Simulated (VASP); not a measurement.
# InSb (F-43m) in VASP: single point with r2SCAN

Aim: the single point of InSb with r2SCAN.

Program: VASP 6.6.1. These are calculated values, not measurements. Logs are shortened: lines on timing, memory, paths and dates and some standing lists are left out, and cuts for length are marked.

**1. The cell of the first run**

It takes space group F-43m (No. 216, cubic). The conventional cell has a = 6.633 Å, b = 6.633 Å, c = 6.633 Å, α = 90.00°, β = 90.00°, γ = 90.00°. In (site symmetry -43m) has 4 Sb at 2.87 Å within 3.8 Å. Sb (site symmetry -43m) has 4 In at 2.87 Å within 3.8 Å.

**2. Single point, r2SCAN**

File POSCAR:

```
InSb
1.0
    0.0000000000      3.3166107100      3.3166107100
    3.3166107100      0.0000000000      3.3166107100
    3.3166107100      3.3166107100      0.0000000000
In Sb
1 1
Direct
    0.0000000000      0.0000000000      0.0000000000
    0.7500000000      0.7500000000      0.7500000000
```

File INCAR.step1:

```
ALGO = Normal
EDIFF = 1E-5
ENCUT = 550
GGA = PE
GGA_COMPAT = F
ISMEAR = 0
LASPH = T
LCHARG = F
LREAL = F
LWAVE = T
NBANDS = 16
NELM = 120
PREC = Accurate
SIGMA = 0.1
```

File INCAR.step2:

```
ALGO = Normal
EDIFF = 1E-6
ENCUT = 550
GGA_COMPAT = F
ISIF = 2
ISMEAR = 0
ISTART = 1
LASPH = T
LCHARG = F
LMIXTAU = T
LREAL = F
LWAVE = F
METAGGA = R2SCAN
NBANDS = 16
NELM = 120
PREC = Accurate
SIGMA = 0.1
```

File KPOINTS:

```
k-points
0
Gamma
  6 6 6
```

Potentials or basis: VASP PAW PBE potentials, release 64 (In_d, Sb).

Command:

```console
> cat potpaw_PBE.64/In_d/POTCAR potpaw_PBE.64/Sb/POTCAR > POTCAR
> cp INCAR.step1 INCAR
> mpirun -np 1 vasp_std > vasp.out
> cp INCAR.step2 INCAR
> mpirun -np 1 vasp_std > vasp.out
```

OUTCAR:

```text
EDIFF = 1E-6
   ENCUT = 550
   ISIF = 2
   ISMEAR = 0
   ISTART = 1
   LASPH = T
   LREAL = F
   METAGGA = R2SCAN
   NELM = 120
   PREC = Accurate

 ion  position               nearest neighbor table
   1  0.000  0.000  0.000-   2 2.87   2 2.87   2 2.87   2 2.87
   2  0.750  0.750  0.750-   1 2.87   1 2.87   1 2.87   1 2.87

  LATTYP: Found a face centered cubic cell.
 ALAT       =     6.6332214200

  Lattice vectors:

 A1 = (   0.0000000000,   3.3166107100,   3.3166107100)
 A2 = (   3.3166107100,   0.0000000000,   3.3166107100)
 A3 = (   3.3166107100,   3.3166107100,   0.0000000000)

Analysis of symmetry for initial positions (statically):
=====================================================================
 Subroutine PRICEL returns:
 Original cell was already a primitive cell.

 Routine SETGRP: Setting up the symmetry group for a
 face centered cubic supercell.

 Subroutine GETGRP returns: Found 24 space group operations
 (whereof 24 operations were pure point group operations)
 out of a pool of 48 trial point group operations.

The static configuration has the point symmetry T_d .

Analysis of symmetry for dynamics (positions and initial velocities):
=====================================================================
 Subroutine PRICEL returns:
 Original cell was already a primitive cell.

 Routine SETGRP: Setting up the symmetry group for a
 face centered cubic supercell.

 Subroutine GETGRP returns: Found 24 space group operations
 (whereof 24 operations were pure point group operations)
 out of a pool of 48 trial point group operations.

The dynamic configuration has the point symmetry T_d .

 Subroutine INISYM returns: Found 24 space group operations
 (whereof 24 operations are pure point group operations),
 and found     1 'primitive' translations

----------------------------------------------------------------------------------------

                                     Primitive cell

  volume of cell :      72.9648

  direct lattice vectors                    reciprocal lattice vectors
     0.000000000  3.316610710  3.316610710    -0.150756312  0.150756312  0.150756312
     3.316610710  0.000000000  3.316610710     0.150756312 -0.150756312  0.150756312
     3.316610710  3.316610710  0.000000000     0.150756312  0.150756312 -0.150756312

  length of vectors
     4.690395847  4.690395847  4.690395847     0.261117592  0.261117592  0.261117592

[... 70 lines left out ...]
   NELM   =    120;   NELMIN=  2; NELMDL=  0     # of ELM steps
   EDIFF  = 0.1E-05   stopping-criterion for ELM
   LREAL  =      F    real-space projection
   EDIFFG = 0.1E-04   stopping-criterion for IOM
   NSW    =      0    number of steps for IOM
   IBRION =     -1    ionic relax: 0-MD 1-quasi-New 2-CG
   NFREE  =      0    steps in history (QN), initial steepest desc. (CG)
   ISIF   =      2    stress and relaxation
   ISYM   =      2    0-nonsym 1-usesym 2-fastsym
   POTIM  = 0.5000    time-step for ionic-motion
   TEBEG  =    0.0;   TEEND  =   0.0 temperature during run
   PSTRESS=    0.0 pullay stress
   NELECT =      18.0000    total number of electrons
   NUPDOWN=      -1.0000    fix difference up-down
   EMIN   =  10.00;   EMAX   =-10.00  energy-range for DOS
   EFERMI =   0.00;   METHOD = LEGACY
   ISMEAR =     0;   SIGMA  =   0.10  broadening in eV -4-tet -1-fermi 0-gaus
   EFERMI_NEDOS =   21; number of points for ismear=-14 and -15
   IALGO  =     38    algorithm
   IMIX   =      4    mixing-type and parameters
     AMIX     =   0.40;   BMIX     =  1.00
     AMIX_MAG =   1.60;   BMIX_MAG =  1.00
  volume/ion in A,a.u.               =      36.48       246.20
  Fermi-wavevector in a.u.,A,eV,Ry     =   1.026742  1.940260 14.343239  1.054198
  Thomas-Fermi vector in A             =   2.160650
   LORBIT       =      0    0 simple, 1 ext, 2 COOP (PROOUT), +10 PAW based schemes
   METAGGA = R2SCAN    functional components
   LHFCALC =     F    Hartree Fock is set to
   AEXX    =    0.0000 exact exchange contribution
   IVDW    =     0    specifies the selected vdW correction
   LEPSILON=     F    determine dielectric tensor
   LRPA    =     F    only Hartree local field effects (RPA)
 non-spin polarized calculation
 Gauss-broadening in eV      SIGMA  =   0.10
  energy-cutoff  :      550.00
  volume of cell :       72.96
 maximum number of plane-waves:      2158
   NGX = 17   NGY = 17   NGZ = 17

 number of electron      18.0000008 magnetization

 Free energy of the ion-electron system (eV)
  ---------------------------------------------------
  ext. energy  EPLUGINS =         0.00000000
  ---------------------------------------------------
  free energy    TOTEN  =       -48.73927218 eV

  energy without entropy =      -48.73855618  energy(sigma->0) =      -48.73891418

 E-fermi :   4.2329     XC(G=0):  -8.9264

 val. band max:        4.2023933084   @ k =   0.0000   0.0000   0.0000
 cond. band min:       4.8989538700   @ k =   0.5000   0.0000   0.0000
 fundamental gap:      0.6965605616
 Fermi energy:         4.2329106582

 k-point     1 :       0.0000    0.0000    0.0000
  band No.  band energies     occupation
      1     -10.7638      2.00000
      2     -10.7638      2.00000
      3     -10.7638      2.00000
      4     -10.6821      2.00000
      5     -10.6821      2.00000
      6      -6.4748      2.00000
[... 281 lines left out ...]
      3     -10.7281      2.00000
      4     -10.6920      2.00000
      5     -10.6777      2.00000
      6      -4.6170      2.00000
[... 8 lines left out ...]
     15      14.1554      0.00000
     16      14.9730      0.00000

------------------------ aborting loop because EDIFF is reached ----------------------------------------

  FORCE on cell =-STRESS in cart. coord.  units (eV):
  Direction    XX          YY          ZZ          XY          YZ          ZX
  --------------------------------------------------------------------------------------
  -------------------------------------------------------------------------------------
  Total       -0.6046984     -0.6046984     -0.6046984      0.0000000      0.0000000     -0.0000000
  in kB      -13.2781002    -13.2781002    -13.2781002      0.0000000      0.0000000     -0.0000000
  external PRESSURE =     -13.2781002 kB  Pullay stress =       0.0000000 kB

 VOLUME and BASIS-vectors are now :
 -----------------------------------------------------------------------------
  energy-cutoff  :      550.00
  volume of cell :       72.96
      direct lattice vectors                 reciprocal lattice vectors
     0.000000000  3.316610710  3.316610710    -0.150756312  0.150756312  0.150756312
     3.316610710  0.000000000  3.316610710     0.150756312 -0.150756312  0.150756312
     3.316610710  3.316610710  0.000000000     0.150756312  0.150756312 -0.150756312

 POSITION                                       TOTAL-FORCE (eV/Angst)
 -----------------------------------------------------------------------------------
      0.00000      0.00000      0.00000         0.000000     -0.000000     -0.000000
      4.97492      4.97492      4.97492        -0.000000      0.000000      0.000000
 -----------------------------------------------------------------------------------
    total drift:                                0.000000      0.000000      0.000000

  FREE ENERGIE OF THE ION-ELECTRON SYSTEM (eV)
  ---------------------------------------------------
  free  energy   TOTEN  =       -48.7392721778 eV

  energy  without entropy=      -48.7385561765  energy(sigma->0) =      -48.73891418
```

OUTCAR.step1:

```text
EDIFF = 1E-5
   ENCUT = 550
   GGA = PE
   ISMEAR = 0
   LASPH = T
[... 513 lines left out ...]
 -----------------------------------------------------------------------------------
      0.00000      0.00000      0.00000         0.000000      0.000000      0.000000
      4.97492      4.97492      4.97492        -0.000000     -0.000000     -0.000000
 -----------------------------------------------------------------------------------
    total drift:                                0.000000      0.000000      0.000000

  FREE ENERGIE OF THE ION-ELECTRON SYSTEM (eV)
  ---------------------------------------------------
  free  energy   TOTEN  =        -6.9326996474 eV

  energy  without entropy=       -6.9319853837  energy(sigma->0) =       -6.93234252
```

OSZICAR.step1:

```text
N       E                     dE             d eps       ncg     rms          rms(c)
DAV:   1     0.117916061824E+03    0.11792E+03   -0.80978E+03   512   0.117E+03
DAV:   2     0.883794911751E+00   -0.11703E+03   -0.11258E+03   576   0.291E+02
DAV:   3    -0.679680425551E+01   -0.76806E+01   -0.76494E+01   640   0.747E+01
DAV:   4    -0.702133034094E+01   -0.22453E+00   -0.22447E+00   656   0.148E+01
DAV:   5    -0.703255784048E+01   -0.11227E-01   -0.11227E-01   752   0.265E+00    0.373E+00
DAV:   6    -0.694100897380E+01    0.91549E-01   -0.15268E-01   760   0.565E+00    0.217E+00
DAV:   7    -0.693060373523E+01    0.10405E-01   -0.61817E-02   688   0.218E+00    0.593E-01
DAV:   8    -0.693189288125E+01   -0.12891E-02   -0.71515E-03   680   0.926E-01    0.216E-01
DAV:   9    -0.693258825531E+01   -0.69537E-03   -0.92285E-04   616   0.252E-01    0.725E-02
DAV:  10    -0.693265090810E+01   -0.62653E-04   -0.54022E-05   656   0.501E-02    0.328E-02
DAV:  11    -0.693269845389E+01   -0.47546E-04   -0.86749E-05   592   0.579E-02    0.225E-02
DAV:  12    -0.693269964740E+01   -0.11935E-05   -0.12172E-06   520   0.751E-03
   1 F= -.69326996E+01 E0= -.69323425E+01  d E =-.714264E-03
```

It took 81 s on 1 thread of Intel Xeon 8481C, shared host; peak memory 0.23 GiB.

What came out:

| Item | Value |
| --- | --- |
| Free energy | -48.7393 eV |
| Pressure | -1.3 GPa |
| Band gap on the k mesh | zero (filled and empty bands touch) |

Caveat: semilocal functionals underestimate gaps, and a narrow one can read as zero; the PAW data sets were made with another functional, which shifts forces and pressure a little; spin-orbit coupling is left out, which moves the levels of the heavy elements.

The gap in the log of VASP goes by the Fermi energy; the results here count the filled bands.